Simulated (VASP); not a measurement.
# PaF2 in VASP: a series of runs

Runs on PaF2. Level: PBE+U. Tasks: single point, relaxation of shape and atoms at fixed volume.

Program: VASP 6.6.1. These are calculated values, not measurements. Logs are shortened: lines on timing, memory, paths and dates and some standing lists are left out, and cuts for length are marked.

## (1) The cell of the first run

The structure is monoclinic, space group C2/m (No. 12). The conventional cell has a = 6.062 Å, b = 3.537 Å, c = 6.786 Å, α = 90.00°, β = 107.53°, γ = 90.00°. Within 3.3 Å of Pa (site symmetry 2/m) lie 6 F at 2.50 to 2.60 Å. Within 3.3 Å of F (site symmetry m) lie 3 Pa at 2.50 to 2.60 Å.

## (2) Single point, PBE+U, collinear spin

INCAR

```
SYSTEM = PaF2
PREC = Accurate ; ENCUT = 520
EDIFF = 1E-6 ; ISMEAR = 0
SIGMA = 0.05 ; LREAL = .FALSE.
LASPH = .TRUE. ; NELM = 150
ALGO = Normal ; ISIF = 2
LWAVE = .FALSE. ; LCHARG = .FALSE.
ISPIN = 2 ; MAGMOM = 1.92 0 0
LORBIT = 11 ; LMAXMIX = 6
LDAU = .TRUE. ; LDAUTYPE = 2
LDAUL = 3 -1 ; LDAUU = 3 0
LDAUJ = 0 0 ; LDAUPRINT = 1
GGA = PE ; NBANDS = 24
```

KPOINTS

```
Automatic mesh
0
G
  6 6 6
  0 0 0
```

POSCAR

```
PaF2
1.0
    1.7499270502      1.0316130971      6.4689210996
   -1.7591714869      1.0156581315      6.4750255460
   -0.0184396238     -2.0312878288      6.4689210996
Pa F
1 2
Direct
    0.0000000000      0.0000000000      0.0000000000
    0.2700133704      0.2269001970      0.2700133704
    0.7299866296      0.7730998030      0.7299866296
```

Potentials or basis: VASP PAW PBE potentials, release 64 (Pa, F).

Launch:

```console
> cat potpaw_PBE.64/Pa/POTCAR potpaw_PBE.64/F/POTCAR > POTCAR
> mpirun -np 1 vasp_std > vasp.out
```

OUTCAR:

```text
SYSTEM = PaF2
   PREC = Accurate
   ENCUT = 520
   EDIFF = 1E-6
   ISMEAR = 0
   LREAL = .FALSE.
   LASPH = .TRUE.
   NELM = 150
   ISIF = 2
   ISPIN = 2
   LORBIT = 11
   GGA = PE

 ion  position               nearest neighbor table
   1  0.000  0.000  0.000-   3 2.50   2 2.50   2 2.50   3 2.50   2 2.60   3 2.60
   2  0.270  0.227  0.270-   1 2.50   1 2.50   1 2.60
   3  0.730  0.773  0.730-   1 2.50   1 2.50   1 2.60

  LATTYP: Found a base centered monoclinic cell.
 ALAT       =     6.0619942839
 B/A-ratio  =     0.5834273644
 C/A-ratio  =     1.1194628246
 COS(beta)  =    -0.3012525035

  Lattice vectors:

 A1 = (   1.7407318631,  -3.0469459603,  -0.0061044464)
 A2 = (   3.5090985371,   0.0159549656,  -0.0061044464)
 A3 = (  -1.7591714869,   1.0156581315,   6.4750255460)

Analysis of symmetry for initial positions (statically):
=====================================================================
 Subroutine PRICEL returns:
 Original cell was already a primitive cell.

 Routine SETGRP: Setting up the symmetry group for a
 base centered monoclinic supercell.

 Subroutine GETGRP returns: Found  4 space group operations
 (whereof  4 operations were pure point group operations)
 out of a pool of  4 trial point group operations.

The static configuration has the point symmetry C_2h.

Analysis of symmetry for dynamics (positions and initial velocities):
=====================================================================
 Subroutine PRICEL returns:
 Original cell was already a primitive cell.

 Routine SETGRP: Setting up the symmetry group for a
 base centered monoclinic supercell.

 Subroutine GETGRP returns: Found  4 space group operations
 (whereof  4 operations were pure point group operations)
 out of a pool of  4 trial point group operations.

The dynamic configuration has the point symmetry C_2h.

Analysis of structural, dynamic, and magnetic symmetry:
=====================================================================
 Subroutine PRICEL returns:
 Original cell was already a primitive cell.

 Routine SETGRP: Setting up the symmetry group for a
 base centered monoclinic supercell.

 Subroutine GETGRP returns: Found  4 space group operations
 (whereof  4 operations were pure point group operations)
 out of a pool of  4 trial point group operations.

The overall configuration has the point symmetry C_2h.

 Subroutine INISYM returns: Found  4 space group operations
 (whereof  4 operations are pure point group operations),
 and found     1 'primitive' translations

----------------------------------------------------------------------------------------

                                     Primitive cell

  volume of cell :      69.3672
[... 122 lines left out ...]
   AEXX    =    0.0000 exact exchange contribution
   IVDW    =     0    specifies the selected vdW correction
   LEPSILON=     F    determine dielectric tensor
   LRPA    =     F    only Hartree local field effects (RPA)
 spin polarized calculation
 Gauss-broadening in eV      SIGMA  =   0.05
  energy-cutoff  :      520.00
  volume of cell :       69.37
 maximum number of plane-waves:      1894
   NGX = 25   NGY = 25   NGZ = 25

atom =   1  type =  1  l = 3

 onsite density matrix

spin component  1

  0.0838  0.0124 -0.0046  0.0525  0.0080 -0.0072  0.0000
  0.0124  0.0307 -0.0076  0.0079  0.0145  0.0052 -0.0304
 -0.0046 -0.0076  0.2081 -0.0042  0.1005  0.0057  0.3238
  0.0525  0.0079 -0.0042  0.0667  0.0073 -0.0046 -0.0000
  0.0080  0.0145  0.1005  0.0073  0.0921 -0.0076  0.1870
 -0.0072  0.0052  0.0057 -0.0046 -0.0076  0.0367 -0.0527
  0.0000 -0.0304  0.3238 -0.0000  0.1870 -0.0527  0.7059

spin component  2

  0.0395  0.0034  0.0000  0.0111 -0.0000 -0.0020 -0.0000
  0.0034  0.0235  0.0002 -0.0005  0.0135  0.0002 -0.0016
  0.0000  0.0002  0.0213  0.0001 -0.0006  0.0137 -0.0040
  0.0111 -0.0005  0.0001  0.0262 -0.0002  0.0003 -0.0000
 -0.0000  0.0135 -0.0006 -0.0002  0.0219  0.0002 -0.0023
 -0.0020  0.0002  0.0137  0.0003  0.0002  0.0238 -0.0027
 -0.0000 -0.0016 -0.0040 -0.0000 -0.0023 -0.0027  0.0084

 occupancies and eigenvectors

  o =  0.0066  v =  0.0000  0.0000  0.0000  0.0000  0.0000  0.0000  0.0000  0.0000 -0.1248  0.4359  0.0000  0.2516 -0.2162  0.8273      0.0000  0.0000  0.0000  0.0000  0.0000  0.0000  0.0000  0.0000  0.0000  0.0000  0.0000  0.0000  0.0000  0.0000
  o =  0.0090  v =  0.0000  0.0000  0.0000  0.0000  0.0000  0.0000  0.0000  0.1234 -0.6008 -0.3518 -0.0925  0.6093  0.3469 -0.0000      0.0000  0.0000  0.0000  0.0000  0.0000  0.0000  0.0000  0.0000  0.0000  0.0000  0.0000  0.0000  0.0000  0.0000
  o =  0.0094  v =  0.0000  0.0000  0.0000  0.0000  0.0000  0.0000  0.0000  0.0000  0.3208 -0.4797 -0.0000 -0.2770  0.5556  0.5306      0.0000  0.0000  0.0000  0.0000  0.0000  0.0000  0.0000  0.0000  0.0000  0.0000  0.0000  0.0000  0.0000  0.0000
  o =  0.0111  v = -0.1569  0.6656  0.3047  0.1148 -0.5278 -0.3843  0.0000  0.0000  0.0000  0.0000  0.0000  0.0000  0.0000  0.0000      0.0000  0.0000  0.0000  0.0000  0.0000  0.0000  0.0000  0.0000  0.0000  0.0000  0.0000  0.0000  0.0000  0.0000
  o =  0.0122  v =  0.0000  0.3933 -0.4435 -0.0000 -0.2561  0.6812  0.3450  0.0000  0.0000  0.0000  0.0000  0.0000  0.0000  0.0000      0.0000  0.0000  0.0000  0.0000  0.0000  0.0000  0.0000  0.0000  0.0000  0.0000  0.0000  0.0000  0.0000  0.0000
  o =  0.0200  v =  0.0000  0.0000  0.0000  0.0000  0.0000  0.0000  0.0000 -0.4826 -0.0148 -0.0902  0.8569  0.1563  0.0085  0.0000      0.0000  0.0000  0.0000  0.0000  0.0000  0.0000  0.0000  0.0000  0.0000  0.0000  0.0000  0.0000  0.0000  0.0000
  o =  0.0224  v = -0.6349 -0.1030 -0.0772  0.7477  0.1337  0.0594  0.0000  0.0000  0.0000  0.0000  0.0000  0.0000  0.0000  0.0000      0.0000  0.0000  0.0000  0.0000  0.0000  0.0000  0.0000  0.0000  0.0000  0.0000  0.0000  0.0000  0.0000  0.0000
  o =  0.0360  v =  0.0000  0.0000  0.0000  0.0000  0.0000  0.0000  0.0000  0.1283 -0.6005  0.3399  0.2016 -0.5887  0.3467  0.0000      0.0000  0.0000  0.0000  0.0000  0.0000  0.0000  0.0000  0.0000  0.0000  0.0000  0.0000  0.0000  0.0000  0.0000
  o =  0.0373  v =  0.0000  0.0000  0.0000  0.0000  0.0000  0.0000  0.0000  0.0000 -0.3627 -0.5744 -0.0000 -0.3316 -0.6281  0.1846      0.0000  0.0000  0.0000  0.0000  0.0000  0.0000  0.0000  0.0000  0.0000  0.0000  0.0000  0.0000  0.0000  0.0000
  o =  0.0451  v = -0.1494  0.5211 -0.3809 -0.1884  0.6597 -0.3008  0.0000  0.0000  0.0000  0.0000  0.0000  0.0000  0.0000  0.0000      0.0000  0.0000  0.0000  0.0000  0.0000  0.0000  0.0000  0.0000  0.0000  0.0000  0.0000  0.0000  0.0000  0.0000
  o =  0.0464  v =  0.0000  0.0000  0.0000  0.0000  0.0000  0.0000  0.0000 -0.8575 -0.1680  0.0510 -0.4654 -0.0884  0.0970  0.0000      0.0000  0.0000  0.0000  0.0000  0.0000  0.0000  0.0000  0.0000  0.0000  0.0000  0.0000  0.0000  0.0000  0.0000
  o =  0.0767  v =  0.0000 -0.3073 -0.6086  0.0000 -0.3514 -0.5323  0.3582  0.0000  0.0000  0.0000  0.0000  0.0000  0.0000  0.0000      0.0000  0.0000  0.0000  0.0000  0.0000  0.0000  0.0000  0.0000  0.0000  0.0000  0.0000  0.0000  0.0000  0.0000
  o =  0.1336  v = -0.7416 -0.1576  0.0783 -0.6264 -0.1356  0.0910  0.0000  0.0000  0.0000  0.0000  0.0000  0.0000  0.0000  0.0000      0.0000  0.0000  0.0000  0.0000  0.0000  0.0000  0.0000  0.0000  0.0000  0.0000  0.0000  0.0000  0.0000  0.0000
  o =  0.9229  v =  0.0000 -0.0295  0.4276 -0.0000  0.2469 -0.0511  0.8676  0.0000  0.0000  0.0000  0.0000  0.0000  0.0000  0.0000      0.0000  0.0000  0.0000  0.0000  0.0000  0.0000  0.0000  0.0000  0.0000  0.0000  0.0000  0.0000  0.0000  0.0000

 number of electron      26.9999998 magnetization       1.3292644

 Free energy of the ion-electron system (eV)
  ---------------------------------------------------
  ext. energy  EPLUGINS =         0.00000000
  ---------------------------------------------------
  free energy    TOTEN  =       -19.49090092 eV

  energy without entropy =      -19.48827031  energy(sigma->0) =      -19.48958561

 E-fermi :   4.6399     XC(G=0):  -8.3448

 val. band max:        4.6218713905   @ k =  -0.1667   0.1667  -0.0000
 cond. band min:       4.7404484809   @ k =  -0.3333  -0.0000   0.3333
 fundamental gap:      0.1185770904
 Fermi energy:         4.6399207042

 spin component 1

 k-point     1 :       0.0000    0.0000    0.0000
  band No.  band energies     occupation
      1     -38.6319      1.00000
      2     -20.8057      1.00000
      3     -20.4268      1.00000
      4     -14.6625      1.00000
      5     -14.1271      1.00000
      6     -13.9544      1.00000
[... 1289 lines left out ...]
     23       8.7836      0.00000
     24       9.8779      0.00000

 [... further k-points ...]

------------------------ aborting loop because EDIFF is reached ----------------------------------------

  FORCE on cell =-STRESS in cart. coord.  units (eV):
  Direction    XX          YY          ZZ          XY          YZ          ZX
  --------------------------------------------------------------------------------------
  -------------------------------------------------------------------------------------
  Total       -3.2670567     -3.3016907      0.4538863     -0.0299940     -0.0553138      0.0960712
  in kB      -75.4593899    -76.2593345     10.4834377     -0.6927724     -1.2775861      2.2189622
  external PRESSURE =     -47.0784289 kB  Pullay stress =       0.0000000 kB

 VOLUME and BASIS-vectors are now :
 -----------------------------------------------------------------------------
  energy-cutoff  :      520.00
  volume of cell :       69.37
      direct lattice vectors                 reciprocal lattice vectors
     1.749927050  1.031613097  6.468921100     0.284325474  0.162332481  0.051784037
    -1.759171487  1.015658131  6.475025546    -0.285634616  0.164911223  0.050969112
    -0.018439624 -2.031287829  6.468921100     0.001578684 -0.327399324  0.051784037

 POSITION                                       TOTAL-FORCE (eV/Angst)
 -----------------------------------------------------------------------------------
      0.00000      0.00000      0.00000         0.000000      0.000000     -0.000000
      0.06837     -0.03947      4.96257        -0.031413      0.018136     -0.214944
     -0.09605      0.05546     14.45029         0.031413     -0.018136      0.214944
 -----------------------------------------------------------------------------------
    total drift:                               -0.000000      0.000000     -0.000000

  FREE ENERGIE OF THE ION-ELECTRON SYSTEM (eV)
  ---------------------------------------------------
  free  energy   TOTEN  =       -19.4909009190 eV

  energy  without entropy=      -19.4882703060  energy(sigma->0) =      -19.48958561

 total charge

# of ion       s       p       d       f       tot
--------------------------------------------------
    1        2.109   5.826   1.137   1.378  10.450
    2        1.739   4.326   0.000   0.000   6.065
    3        1.739   4.326   0.000   0.000   6.065
--------------------------------------------------
tot          5.587  14.478   1.137   1.378  22.580

 magnetization (x)

# of ion       s       p       d       f       tot
--------------------------------------------------
    1        0.026   0.025   0.097   1.055   1.203
    2        0.000   0.003   0.000   0.000   0.003
    3        0.000   0.003   0.000   0.000   0.003
--------------------------------------------------
tot          0.027   0.030   0.097   1.055   1.209
```

Run time: 23 min. Hardware: 1 thread of Intel Xeon 6975P-C (Granite Rapids), shared host; peak memory 0.59 GiB.

What came out:

```yaml
Free_energy: -19.4909 eV
Pressure: -4.7 GPa
Largest_force: 0.218 eV/Å
Net_moment: 1.33 μB per cell
Site_moments: Pa +1.20; F +0.00 μB
Valence_electrons_inside_the_program's_atomic_spheres: Pa 10.45; F 6.07
```

Forces in eV/Å, atoms in the order of the input:
```
Pa   0.000  0.000  0.000
F   -0.031  0.018 -0.215
F    0.031 -0.018  0.215
```

Stress tensor (GPa, compression positive):
```
-7.55 -0.07  0.22
-0.07 -7.63 -0.13
 0.22 -0.13  1.05
```

Eigenvalues of the final occupation matrices:
| site | spin | trace | eigenvalues |
| --- | --- | --- | --- |
| site 1 f | 1 | 1.22 | 0.01 0.01 0.02 0.05 0.08 0.13 0.92 |
| site 1 f | 2 | 0.16 | 0.01 0.01 0.01 0.02 0.04 0.04 0.05 |

Caveat: the stress differs along the axes, from -8 to 1 GPa; spin-orbit coupling is left out, which moves the levels of the heavy elements.

[end of part 1 of 2]
